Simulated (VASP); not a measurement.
A run of VASP 6.6.1 is set up as follows.

INCAR

```
SYSTEM = Al2Cu3
PREC     = Accurate       ! precision mode
ENCUT    = 520            ! plane-wave cutoff, eV
EDIFF    = 1E-6           ! SCF threshold, eV
ISMEAR   = 0              ! smearing method
SIGMA    = 0.1            ! smearing width, eV
LREAL    = .False.        ! projectors in reciprocal space
LASPH    = .True.         ! aspherical terms in the spheres
NELM     = 100            ! most SCF steps
ALGO     = Fast           ! electronic algorithm
ISIF     = 2              ! what is computed and relaxed
LWAVE    = .False.        ! write WAVECAR
LCHARG   = .True.         ! write CHGCAR
GGA      = PE             ! functional
LELF     = .True.         ! ELF
LVHAR    = .True.       
NBANDS   = 50             ! bands
```

Contents of KPOINTS:

```
regular mesh
0
Gamma
  4 4 4
  0 0 0
```

File POSCAR:

```
Al2Cu3
1.0
    4.5319341073     -2.2573481598      0.0000000000
    4.5319341073      2.2573481598      0.0000000000
   -2.3467155210      0.0000000000      6.3913934922
Al Cu
4 6
Direct
    0.0802156467      0.7192990865      0.5457891970
    0.7192990865      0.0802156467      0.0457891970
    0.2807009135      0.9197843533      0.9542108030
    0.9197843533      0.2807009135      0.4542108030
    0.1265643274      0.4716162317      0.8491623918
    0.4716162317      0.1265643274      0.3491623918
    0.5283837683      0.8734356726      0.6508376082
    0.8734356726      0.5283837683      0.1508376082
    0.6736171356      0.3263828644      0.7500000000
    0.3263828644      0.6736171356      0.2500000000
```

Potentials or basis: VASP PAW PBE potentials, release 64 (Al, Cu).

Run with:

```sh
$ cat potpaw_PBE.64/Al/POTCAR potpaw_PBE.64/Cu/POTCAR > POTCAR
$ mpirun -np 1 vasp_std > vasp.out
```

(1) Predict the pressure.

(2) Estimate the largest force.

Results:

(1) 0.5 GPa.

(2) 0.021 eV/Å.

Caveat: the k points lie up to 0.39 Å⁻¹ apart, too coarse for converged energies and pressures of a metal.

The PBE single point behind this (10 atoms in its input) took 6.9 min (wall time) on one MPI rank of Intel Xeon Platinum 8488C (Sapphire Rapids). The host was shared with other jobs.
